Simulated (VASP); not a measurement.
Here is a VASP 6.6.1 calculation.

The input INCAR:

```
PREC = Accurate
ENCUT = 520
EDIFF = 1E-6
ISMEAR = 0
SIGMA = 0.1
LREAL = F
LASPH = T
NELM = 60
ALGO = Fast
ISIF = 2
LWAVE = F
LCHARG = F
GGA = PS
NBANDS = 38
```

KPOINTS

```
regular mesh
0
Gamma
  8 8 8
```

POSCAR

```
Zr3Cd2
1.0
    5.5035841139      0.0000000000      0.0000000000
    0.0000000000      5.5035841139      0.0000000000
    0.0000000000      0.0000000000      5.0143795222
Zr Cd
3 2
Direct
    0.0000000000      0.5000000000      0.0000000000
    0.5000000000      0.0000000000      0.0000000000
    0.0000000000      0.0000000000      0.0000000000
    0.5000000000      0.5000000000      0.5000000000
    0.5000000000      0.5000000000      0.0000000000
```

Potentials or basis: VASP PAW PBE potentials, release 64 (Zr_sv, Cd).

Run with:

```bash
$ cat potpaw_PBE.64/Zr_sv/POTCAR potpaw_PBE.64/Cd/POTCAR > POTCAR
$ mpirun -np 1 vasp_std > vasp.out
```

Predict the band gap on the k mesh.

zero (bands 30 and 31 overlap by 1.03 eV).

Estimate the pressure.

0.8 GPa.

Stress tensor (GPa, compression positive):
```
0.18 0.00 0.00
0.00 0.18 0.00
0.00 0.00 2.11
```

Caveat: the cell differs from its parent crystal (uniaxial strain along c: -1.5 %, then relaxed in part); the PAW data sets were made with another functional, which shifts forces and pressure a little.

The PBEsol single point behind this (5 atoms in its input) took 5.3 min of wall time on one MPI rank of AMD EPYC 9R45 (Zen 5). The host was shared with other jobs.
